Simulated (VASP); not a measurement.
HgTe: single point with PBEsol

HgTe:

```xyz
4
Lattice="2.9925 -3.4669 0.0000 2.9925 3.4669 0.0000 0.0000 0.0000 5.7982" Properties=species:S:1:pos:R:3 pbc="T T T"
Hg    2.9925    1.0883    4.3486
Hg    2.9925   -1.0883    1.4495
Te    2.9925   -1.9748    4.3486
Te    2.9925    1.9748    1.4495
```

- Program: VASP 6.6.1
- Task: single point
- Functional: PBEsol
- Potentials or basis: VASP PAW PBE potentials, release 64 (Hg, Te)
- Cutoff: 500 eV
- k mesh: 4 × 4 × 3
- Occupations: fermi-dirac, width 0.1 eV
- Spin: no spin polarisation
- Dipole correction: no
- Further INCAR settings: ALGO = Normal; EDIFF = 1e-06; NBANDS = 26

```
Pressure               : -3.0 GPa
Largest force          : 0.025 eV/Å
Band gap on the k mesh : zero (bands 18 and 19 overlap by 1.86 eV)
```

Forces in eV/Å, atoms in the order of the input:
```
Hg   0.000  0.025  0.000
Hg   0.000 -0.025  0.000
Te   0.000 -0.004  0.000
Te   0.000  0.004  0.000
```

Stress tensor (GPa, compression positive):
```
-3.01  0.00  0.00
 0.00 -2.18  0.00
 0.00  0.00 -3.77
```

Levels at points of the mesh, in eV from the Fermi level:
```csv
k point,band 16,band 17,band 18,band 19,band 20,band 21
"(0.00, 0.00, 0.00)",-2.48,-0.97,-0.45,-0.35,-0.08,4.08
"(0.50, 0.00, 0.00)",-1.88,-0.81,-0.50,1.43,2.48,2.92
"(0.50, 0.50, 0.00)",-1.94,-1.76,-1.73,-1.69,-1.38,3.25
```

It took 40 s on 1 thread of Intel Xeon 8481C (shared host), peak memory 0.24 GiB.

Caveat: the k points lie up to 0.36 Å⁻¹ apart, too coarse for converged energies and pressures of a metal; the PAW data sets were made with another functional, which shifts forces and pressure a little; spin-orbit coupling is left out, which moves the levels of the heavy elements.
